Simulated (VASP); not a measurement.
A run of VASP 6.6.1:

File INCAR:

```
SYSTEM = CuO
  ALGO = Normal
  EDIFF = 1E-6
  ENCUT = 820
  GGA = PE
  GGA_COMPAT = .FALSE.
  ISIF = 2
  ISMEAR = -1
  LASPH = .TRUE.
  LCHARG = .FALSE.
  LDAU = .TRUE.
  LDAUJ = 0 0
  LDAUL = 2 -1
  LDAUPRINT = 1
  LDAUTYPE = 2
  LDAUU = 1 0
  LMAXMIX = 4
  LREAL = .FALSE.
  LWAVE = .FALSE.
  NBANDS = 33
  NELM = 200
  PREC = Accurate
  SIGMA = 0.05
```

KPOINTS

```
k-points
0
G
  8 8 6
  0 0 0
```

The input POSCAR:

```
CuO
1.0
    3.1754955000      0.0000000000      0.0000000000
    0.0000000000      3.1754955000      0.0000000000
    0.0000000000      0.0000000000      4.6495318700
Cu O
2 2
Direct
    0.0000000000      0.0000000000      0.0000000000
    0.5000000000      0.5000000000      0.0000000000
    0.5000000000      0.0000000000      0.2670000000
    0.0000000000      0.5000000000      0.7330000000
```

Potentials or basis: VASP PAW PBE potentials, release 64 (Cu_sv_GW, O).

The run is started by

```sh
$ cat potpaw_PBE.64/Cu_sv_GW/POTCAR potpaw_PBE.64/O/POTCAR > POTCAR
$ mpirun -np 1 vasp_std > vasp.out
```

Hardware: 1 thread of AMD EPYC 7R43 64-Core Processor (Zen 3), with other jobs on the host.

Q: How long does it take, and how much memory?

A: It took 4.6 min on 1 thread of AMD EPYC 7R43 64-Core Processor (Zen 3), with other jobs on the host, peak memory 0.27 GiB. Counts: scf iterations 15, k points 60.
